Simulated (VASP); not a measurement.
# Ir (Im-3m) in VASP: notebook, part 2 of 2

VASP 6.6.1.

**4. Electric field gradients, PBE**

This run uses another cell than the first one, of 15.06 Å³/atom.

INCAR

```
SYSTEM = Ir
PREC     = Accurate       ! precision mode
ENCUT    = 520            ! plane-wave cutoff, eV
EDIFF    = 1E-8           ! SCF threshold, eV
ISMEAR   = -1             ! smearing method
SIGMA    = 0.08           ! smearing width, eV
LREAL    = .FALSE.        ! projectors in reciprocal space
LASPH    = .TRUE.         ! aspherical terms in the spheres
NELM     = 80             ! most SCF steps
ALGO     = Normal         ! electronic algorithm
ISIF     = 2              ! what is computed and relaxed
LWAVE    = .FALSE.        ! write WAVECAR
LCHARG   = .FALSE.        ! write CHGCAR
GGA      = PE             ! functional
LEFG     = .TRUE.       
NBANDS   = 10             ! bands
```

KPOINTS

```
regular mesh
0
G
  19 19 19
  0 0 0
```

POSCAR

```
Ir
1.0
   -1.5555274233      1.5555274233      1.5555274233
    1.5555274233     -1.5555274233      1.5555274233
    1.5555274233      1.5555274233     -1.5555274233
Ir
1
Direct
    0.0000000000      0.0000000000      0.0000000000
```

Potentials or basis: VASP PAW PBE potentials, release 64 (Ir).

The run is started by

```bash
> cat potpaw_PBE.64/Ir/POTCAR > POTCAR
> mpirun -np 1 vasp_std > vasp.out
```

OUTCAR:

```text
SYSTEM = Ir
   PREC = Accurate
   ENCUT = 520
   EDIFF = 1E-8
   ISMEAR = -1
   LREAL = .FALSE.
   LASPH = .TRUE.
   NELM = 80
   ISIF = 2
   GGA = PE

 ion  position               nearest neighbor table
   1  0.000  0.000  0.000-

  LATTYP: Found a body centered cubic cell.
 ALAT       =     3.1110548466

  Lattice vectors:

 A1 = (  -1.5555274233,   1.5555274233,   1.5555274233)
 A2 = (   1.5555274233,  -1.5555274233,   1.5555274233)
 A3 = (   1.5555274233,   1.5555274233,  -1.5555274233)

Analysis of symmetry for initial positions (statically):
=====================================================================
 Subroutine PRICEL returns:
 Original cell was already a primitive cell.

 Routine SETGRP: Setting up the symmetry group for a
 body centered cubic supercell.

 Subroutine GETGRP returns: Found 48 space group operations
 (whereof 48 operations were pure point group operations)
 out of a pool of 48 trial point group operations.

The static configuration has the point symmetry O_h .

Analysis of symmetry for dynamics (positions and initial velocities):
=====================================================================
 Subroutine PRICEL returns:
 Original cell was already a primitive cell.

 Routine SETGRP: Setting up the symmetry group for a
 body centered cubic supercell.

 Subroutine GETGRP returns: Found 48 space group operations
 (whereof 48 operations were pure point group operations)
 out of a pool of 48 trial point group operations.

The dynamic configuration has the point symmetry O_h .

 Subroutine INISYM returns: Found 48 space group operations
 (whereof 48 operations are pure point group operations),
 and found     1 'primitive' translations
[... 156 lines left out ...]
      8      26.0702      0.00000
      9      26.0702      0.00000
     10      36.5464      0.00000
[... 287 lines left out ...]
 k-point    24 :       0.3158    0.1053    0.0000
  band No.  band energies     occupation
      1       2.3440      2.00000
      2       4.3269      2.00000
      3       6.2657      2.00000
      4       8.3043      1.99993
      5       9.1218      1.02357
      6      10.7514      0.00000
      7      19.7312      0.00000
      8      23.3854      0.00000
      9      26.5064      0.00000
     10      31.9769      0.00000

 [... further k-points ...]

------------------------ aborting loop because EDIFF is reached ----------------------------------------

  FORCE on cell =-STRESS in cart. coord.  units (eV):
  Direction    XX          YY          ZZ          XY          YZ          ZX
  --------------------------------------------------------------------------------------
  -------------------------------------------------------------------------------------
  Total        0.0421964      0.0421964      0.0421964      0.0000000      0.0000000      0.0000000
  in kB        4.4904792      4.4904792      4.4904792      0.0000000      0.0000000      0.0000000
  external PRESSURE =       4.4904792 kB  Pullay stress =       0.0000000 kB

 VOLUME and BASIS-vectors are now :
 -----------------------------------------------------------------------------
  energy-cutoff  :      520.00
  volume of cell :       15.06
      direct lattice vectors                 reciprocal lattice vectors
    -1.555527423  1.555527423  1.555527423     0.000000000  0.321434385  0.321434385
     1.555527423 -1.555527423  1.555527423     0.321434385  0.000000000  0.321434385
     1.555527423  1.555527423 -1.555527423     0.321434385  0.321434385  0.000000000

 POSITION                                       TOTAL-FORCE (eV/Angst)
 -----------------------------------------------------------------------------------
      0.00000      0.00000      0.00000        -0.000000     -0.000000      0.000000
 -----------------------------------------------------------------------------------
    total drift:                                0.000000      0.000000      0.000000

  FREE ENERGIE OF THE ION-ELECTRON SYSTEM (eV)
  ---------------------------------------------------
  free  energy   TOTEN  =        -8.2426434273 eV

  energy  without entropy=       -8.1903761325  energy(sigma->0) =       -8.21650978

 Electric field gradients (V/A^2)
---------------------------------------------------------------------
 ion       V_xx      V_yy      V_zz      V_xy      V_xz      V_yz
---------------------------------------------------------------------
   1      -0.000    -0.000     0.000     0.000     0.000     0.000
---------------------------------------------------------------------

 Electric field gradients after diagonalization (V/A^2)
 (convention: |V_zz| > |V_xx| > |V_yy|)
----------------------------------------------------------------------
 ion       V_xx      V_yy      V_zz     asymmetry (V_yy - V_xx)/ V_zz
----------------------------------------------------------------------
   1      -0.000    -0.000     0.000       0.000
----------------------------------------------------------------------

           NMR quadrupolar parameters

 Cq : quadrupolar parameter    Cq=e*Q*V_zz/h
 eta: asymmetry parameters     (V_yy - V_xx)/ V_zz
 Q  : nuclear electric quadrupole moment in mb (millibarn)
----------------------------------------------------------------------
 ion       Cq(MHz)       eta       Q (mb)
----------------------------------------------------------------------
   1       0.000       0.000       1.000
----------------------------------------------------------------------
```

OSZICAR:

```text
N       E                     dE             d eps       ncg     rms          rms(c)
DAV:   1     0.478416991344E+02    0.47842E+02   -0.43624E+03  4448   0.811E+02
DAV:   2    -0.776428889816E+01   -0.55606E+02   -0.52942E+02  4496   0.193E+02
DAV:   3    -0.870340679847E+01   -0.93912E+00   -0.93211E+00  5062   0.304E+01
DAV:   4    -0.871228461015E+01   -0.88778E-02   -0.88755E-02  5010   0.280E+00
DAV:   5    -0.871247283973E+01   -0.18823E-03   -0.18822E-03  5056   0.395E-01    0.137E+01
DAV:   6    -0.831476092408E+01    0.39771E+00   -0.75303E-01  4924   0.104E+01    0.608E+00
DAV:   7    -0.824746952006E+01    0.67291E-01   -0.22954E-01  5054   0.520E+00    0.176E+00
DAV:   8    -0.824390838327E+01    0.35611E-02   -0.97799E-03  4838   0.141E+00    0.940E-01
DAV:   9    -0.824263525902E+01    0.12731E-02   -0.74267E-04  4848   0.398E-01    0.165E-02
DAV:  10    -0.824264186449E+01   -0.66055E-05   -0.43106E-06  5158   0.175E-02    0.803E-03
DAV:  11    -0.824264352862E+01   -0.16641E-05   -0.62742E-07  4936   0.867E-03    0.188E-04
DAV:  12    -0.824264347995E+01    0.48669E-07   -0.57164E-09  4308   0.692E-04    0.224E-04
DAV:  13    -0.824264342356E+01    0.56398E-07   -0.14858E-09  2594   0.336E-04    0.243E-05
DAV:  14    -0.824264342727E+01   -0.37113E-08   -0.42120E-11  2490   0.647E-05
   1 F= -.82426434E+01 E0= -.82165098E+01  d E =-.522673E-01
```

stdout:

```text
POSCAR found type information on POSCAR Ir
 POSCAR found :  1 types and       1 ions
 scaLAPACK will be used
 LDA part: xc-table for (Slater+PW92), standard interpolation
 POSCAR, INCAR and KPOINTS ok, starting setup
 FFT: planning ... GRIDC
 FFT: planning ... GRID_SOFT
 FFT: planning ... GRID
 WAVECAR not read
 entering main loop
ion   1
```

Run time: 41 s. Hardware: 1 thread of Intel Xeon 8259CL, shared host; peak memory 0.15 GiB.

What came out:

| Quantity | Value |
| --- | --- |
| Free energy | -8.2426 eV |
| Pressure | 0.4 GPa |
| Band gap on the k mesh | zero (an odd number of electrons rules out a gap without spin polarisation) |
| Largest electric field gradient by atom | zero within the noise of the run |

Levels at points of the mesh, in eV from the Fermi level:
```
           k point  band 2  band 3  band 4  band 5  band 6  band 7
(0.00, 0.00, 0.00)   -3.39   -3.39   -3.39   -0.49   -0.49   16.94
```

Caveat: spin-orbit coupling is left out, which moves the levels of the heavy elements.

**5. Summary**

```tsv
cell	gap on the mesh (eV)	pressure (GPa)
a = 2.640 Å, angles 109.5°, 1 atom	none	22.7
a = 2.667 Å, angles 109.5°, 1 atom	none	10.7
a = 2.694 Å, angles 109.5°, 1 atom	none	0.4
```

Alike in all rows: task electric field gradients; level PBE; potentials or basis VASP PAW PBE potentials, release 64 (Ir); no spin polarisation; k mesh 19 × 19 × 19; cutoff (eV) 520; smearing fermi-dirac 0.08 eV.

Caveats: spin-orbit coupling is left out, which moves the levels of the heavy elements; the cell stands under pressure (at least some runs).

Absolute energies hang on the potentials; compare differences alone.
